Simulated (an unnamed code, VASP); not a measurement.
# Two plane-wave programs on Na

```
CELL_PARAMETERS angstrom
-2.14030 2.14030 2.14030
2.14030 -2.14030 2.14030
2.14030 2.14030 -2.14030
ATOMIC_POSITIONS crystal
Na 0.00000 0.00000 0.00000
```

Alike in both runs: task single point; functional r2SCAN; k mesh 17 × 17 × 17; occupations fermi-dirac, width 0.1 eV; no spin polarisation.

|  | VASP | unnamed code |
| --- | --- | --- |
| version | VASP 6.6.1 | unnamed code |
| potentials or method | VASP PAW PBE potentials, release 64 (Na_pv) | plane waves (500 eV) with PAW, scalar-relativistic |
| plane-wave cutoff (eV) | 520 | 500 |
| valence electrons in the cell | 7 | 9 |

```tsv
	VASP	unnamed code	unnamed code less VASP
pressure (GPa)	-0.3	-0.3	+0.04
```

VASP's potentials were made for PBE, not for r2SCAN. VASP's potentials hold 7 valence electrons a cell and the unnamed code's 9, so a difference there can come from the potentials and not from the codes.
